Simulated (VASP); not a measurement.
Write the native input for VASP 6.6.1 that does the following.

```yaml
Task: single point
Functional: PBE
Potentials_or_basis: VASP PAW PBE potentials, release 64 (Al, Cu)
Cutoff: 520 eV
k_mesh: 12 × 12 × 12
Occupations: gaussian, width 0.15 eV
Spin: no spin polarisation
Dipole_correction: no
Further_INCAR_settings: ALGO = Fast; EDIFF = 1e-06; NBANDS = 26
```

The structure of Al2Cu lies in POSCAR:

```
Al2Cu
1.0
   -2.9807960485      2.9807960485      2.3683689267
    2.9807960485     -2.9807960485      2.3683689267
    2.9807960485      2.9807960485     -2.3683689267
Al Cu
4 2
Direct
    0.1587211842      0.6587211842      0.8174423684
    0.6587211842      0.8412788158      0.5000000000
    0.8412788158      0.3412788158      0.1825576316
    0.3412788158      0.1587211842      0.5000000000
    0.7500000000      0.7500000000      0.0000000000
    0.2500000000      0.2500000000      0.0000000000
```

This cell differs from its parent crystal: strain -0.015 along x and y, -0.030 along z.

These files were run (other wordings do the same):

INCAR

```
SYSTEM = Al2Cu
PREC = Accurate
ENCUT = 520
EDIFF = 1E-6
ISMEAR = 0
SIGMA = 0.15
LREAL = .FALSE.
LASPH = .TRUE.
NELM = 80
ALGO = Fast
ISIF = 2
LWAVE = .FALSE.
LCHARG = .TRUE.
GGA = PE
LELF = .TRUE.
LVHAR = .TRUE.
NBANDS = 26
```

KPOINTS

```
Automatic mesh
0
G
  12 12 12
  0 0 0
```

Potentials or basis: VASP PAW PBE potentials, release 64 (Al, Cu).

Command:

```sh
$ cat potpaw_PBE.64/Al/POTCAR potpaw_PBE.64/Cu/POTCAR > POTCAR
$ mpirun -np 1 vasp_std > vasp.out
```

Results of the run:

- Pressure: 7.2 GPa
- Largest force: 0.105 eV/Å
- Band gap on the k mesh: zero (bands 17 and 18 overlap by 4.54 eV)

Caveat: the cell differs from its parent crystal (strain -0.015 along x and y, -0.030 along z); the cell stands under pressure.

Run time: 12 min on 1 thread of Intel Xeon 8259CL (shared host), peak memory 0.42 GiB.
